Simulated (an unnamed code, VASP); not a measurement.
## One calculation of Ga2Mo, two programs

```
Ga Mo
1.0
     0.00000    3.69165    3.69165
     3.69165    0.00000    3.69165
     3.69165    3.69165    0.00000
Ga Mo
4 2
Cartesian
  4.6146 4.6146 4.6146
  4.6146 2.7687 2.7687
  2.7687 2.7687 4.6146
  2.7687 4.6146 2.7687
  0.0000 0.0000 0.0000
  1.8458 1.8458 1.8458
```

Alike in both runs: task single point; functional PBE; k mesh 4 × 4 × 4; occupations gaussian, width 0.1 eV; no spin polarisation.

```csv
,VASP,unnamed code
version,VASP 6.6.1,unnamed code
potentials or method,"VASP PAW PBE potentials, release 64 (Ga_d, Mo_sv)","scalar-relativistic, plane waves, PAW"
plane-wave cutoff (eV),520,420
valence electrons in the cell,80,80
```

```tsv
	VASP	unnamed code	unnamed code less VASP
gap on the k mesh at the Fermi level (eV)	none	none	-
pressure (GPa)	-12.0	-12.2	-0.25
```

A gap of «none» marks a metal or a gap that the smearing closes. The functional is the same, so the differences come from potentials, cutoffs and numerics.

The k mesh is coarse, so the values compare programs but aren't converged.

Run times:

|  | VASP | unnamed code |
| --- | --- | --- |
| wall time | not given | 2.9 s |
| run on | 1 core | 1 thread |
| processor | Intel Xeon 6975P-C (Granite Rapids) | Intel Xeon at 2.7 GHz |
| launch command | `mpirun -np 1 vasp_std > vasp.out` | `dft run input.yaml --threads 1 --pin off --max-ram 2560MiB --backend cpu --events-out ev --progress --plain --runs-dir out` |

Each time is that of a single run on a shared host, so it is rough. A time includes anything else that the run computed. The unnamed code was a development build.
